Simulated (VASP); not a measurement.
Input of a VASP 6.6.1 run:

INCAR

```
ALGO = Normal
EDIFF = 1E-6
ENCUT = 520
GGA = PE
ISIF = 2
ISMEAR = -1
LASPH = True
LCHARG = False
LREAL = False
LWAVE = False
NBANDS = 10
NELM = 60
PREC = Accurate
SIGMA = 0.03
```

The input KPOINTS:

```
k-points
0
Gamma
  14 14 14
```

POSCAR

```
I
1.0
   -2.0564247520      2.0564247520      2.0564247520
    2.0564247520     -2.0564247520      2.0564247520
    2.0564247520      2.0564247520     -2.0564247520
I
1
Direct
    0.0000000000      0.0000000000      0.0000000000
```

Potentials or basis: VASP PAW PBE potentials, release 64 (I).

Command:

```bash
$ cat potpaw_PBE.64/I/POTCAR > POTCAR
$ mpirun -np 1 vasp_std > vasp.out
```

**Question.** What does it give for the band gap on the k mesh?

**Answer.** Zero (an odd number of electrons rules out a gap without spin polarisation).

**Question.** Estimate the pressure.

**Answer.** 0.7 GPa.

Caveat: spin-orbit coupling is left out, which moves the levels of the heavy elements; an odd number of electrons without spin polarisation forces a metal; a magnetic or distorted state may lie lower.

Run time: the PBE single point behind this needed 22 s (wall time) on one MPI rank of Intel Xeon 8481C. The host was shared with other jobs, which can slow a run.
